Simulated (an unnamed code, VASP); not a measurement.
**One calculation of CoBi, two programs**

```xyz
2
Lattice="0.0000 2.7139 2.6733 2.7139 0.0000 2.6733 2.7139 2.7139 0.0000" Properties=species:S:1:pos:R:3 pbc="T T T"
Co    0.0000    0.0000    0.0000
Bi    2.7139    2.7139    2.6733
```

Change from the starting cell: z stretched by -1 % at fixed volume.

Alike in both runs: task single point; functional PBE; k mesh 13 × 13 × 13; occupations fermi-dirac, width 0.05 eV; collinear spin.

|  | VASP | unnamed code |
| --- | --- | --- |
| version | VASP 6.6.1 | unnamed code |
| potentials or method | VASP PAW PBE potentials, release 64 (Co, Bi_d), cutoff 600 eV | all-electron LAPW, scalar-relativistic |

|  | VASP | unnamed code | unnamed code less VASP |
| --- | --- | --- | --- |
| pressure (GPa) | 0.0 | 0.1 | +0.10 |
| traceless stress, the component that is largest in VASP (GPa) | 1.22 | 1.23 | +0.006 |
| net moment per atom (μB) | 0.27 | 0.28 | +0.007 |
| size of the moment on the site where the two differ most (μB) | 0.58 | 0.61 | +0.026 |

Site moments also hang on the region over which each program counts them. The unnamed code ran all-electron here, and VASP with PAW potentials.

Neither program's run includes spin-orbit coupling.
